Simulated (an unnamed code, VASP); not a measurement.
**AlAsPd3 in VASP and in the unnamed code**

```
Al As Pd
1.0
     4.63689    0.00000    0.00000
     0.00000    4.63689    0.00000
     0.00000    0.00000    4.63689
Al As Pd
1 1 3
Direct
  0.00000 0.00000 0.00000
  0.50000 0.50000 0.50000
  0.50000 0.50000 0.00000
  0.00000 0.50000 0.50000
  0.50000 0.00000 0.50000
```

Change from the starting cell: species swapped into the Tb3InN type (Pm-3m, No. 221).

Alike in both runs: functional PBE; k mesh 4 × 4 × 4; occupations gaussian, width 0.1 eV; no spin polarisation.

The unnamed code relaxed the structure, and its values are those at the end. VASP's run is a single point on that final structure, the one shown.

|  | VASP | unnamed code |
| --- | --- | --- |
| version | VASP 6.6.1 | unnamed code |
| potentials or method | VASP PAW PBE potentials, release 64 (Al, As, Pd) | scalar-relativistic, plane waves, PAW |
| plane-wave cutoff (eV) | 520 | 420 |
| valence electrons in the cell | 38 | 72 |

```tsv
	VASP	unnamed code	unnamed code less VASP
gap on the k mesh at the Fermi level (eV)	none	none	-
pressure (GPa)	0.5	0.4	-0.14
```

A gap of «none» marks a metal or a gap that the smearing closes. The functional is the same, so the differences come from potentials, cutoffs and numerics. VASP's potentials hold 38 valence electrons a cell and the unnamed code's 72, so a difference there can come from the potentials and not from the codes.

Run times:

|  | VASP | unnamed code |
| --- | --- | --- |
| wall time | not given | 10 s |
| run on | 1 core | 1 thread |
| processor | Intel Xeon Platinum 8375C (Ice Lake) | Arm Neoverse V2 |
| launch command | `mpirun -np 1 vasp_std > vasp.out` | `dft run input.yaml --threads 1 --pin off --max-ram 2560MiB --backend cpu --events-out ev --progress --plain --runs-dir out` |

Each time is that of a single run on a host shared with other jobs, which can slow it. The unnamed code's time covers its whole relaxation, of 5 steps. The unnamed code was a development build. These times show the scale of the cost.
